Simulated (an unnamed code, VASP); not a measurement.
# Two plane-wave programs on MgS

```
Mg S
1.0
     0.00000    2.59586    2.59586
     2.59586    0.00000    2.59586
     2.59586    2.59586    0.00000
Mg S
1 1
Direct
  0.00000 0.00000 0.00000
  0.50000 0.50000 0.50000
```

Alike in both runs: task single point; functional PBEsol; k mesh 9 × 9 × 9; no spin polarisation.

```csv
,VASP,unnamed code
version,VASP 6.6.1,unnamed code
potentials or method,"VASP PAW PBE potentials, release 64 (Mg, S), cutoff 600 eV",PAW plane waves
occupations,"fermi-dirac, width 0.1 eV",fermi-dirac
valence electrons in the cell,8,16
```

|  | VASP | unnamed code | unnamed code less VASP |
| --- | --- | --- | --- |
| pressure (GPa) | -0.6 | -0.4 | +0.19 |

VASP's potentials were made for PBE, not for PBEsol. VASP's potentials hold 8 valence electrons a cell and the unnamed code's 16, so a difference there can come from the potentials and not from the codes.
